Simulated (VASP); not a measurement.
Wanted: the native input for a VASP 6.6.1 run.

```
Task                   : single point
Functional             : PBE
Potentials or basis    : VASP PAW PBE potentials, release 64 (Ge_d)
Cutoff                 : 500 eV
k mesh                 : 10 × 10 × 10
Occupations            : fermi-dirac, width 0.1 eV
Spin                   : no spin polarisation
Dipole correction      : no
Further INCAR settings : ALGO = Normal; EDIFF = 1e-06; NBANDS = 21
```

The structure of Ge lies in POSCAR:

```
Ge
1.0
    0.0000000000      2.8859759802      2.8859759802
    2.8859759802      0.0000000000      2.8859759802
    2.8859759802      2.8859759802      0.0000000000
Ge
2
Direct
    0.5000000000      0.5000000000      0.5000000000
    0.7500000000      0.7500000000      0.7500000000
```

One way to write it, as run:

INCAR

```
SYSTEM = Ge
PREC = Accurate
ENCUT = 500
EDIFF = 1E-6
ISMEAR = -1
SIGMA = 0.1
LREAL = .False.
LASPH = .True.
NELM = 120
ALGO = Normal
ISIF = 2
LWAVE = .False.
LCHARG = .False.
GGA = PE
NBANDS = 21
GGA_COMPAT = .False.
```

KPOINTS

```
Automatic mesh
0
Gamma
  10 10 10
  0 0 0
```

Potentials or basis: VASP PAW PBE potentials, release 64 (Ge_d).

Launch:

```console
$ cat potpaw_PBE.64/Ge_d/POTCAR > POTCAR
$ mpirun -np 1 vasp_std > vasp.out
```

Results of the run:

```yaml
Pressure: -0.4 GPa
Band_gap_on_the_k_mesh: zero (filled and empty bands touch)
```

Caveat: semilocal functionals underestimate gaps, and a narrow one can read as zero.

Wall time 23 s on 1 thread of Intel Xeon 8481C (shared host), peak memory 0.18 GiB.
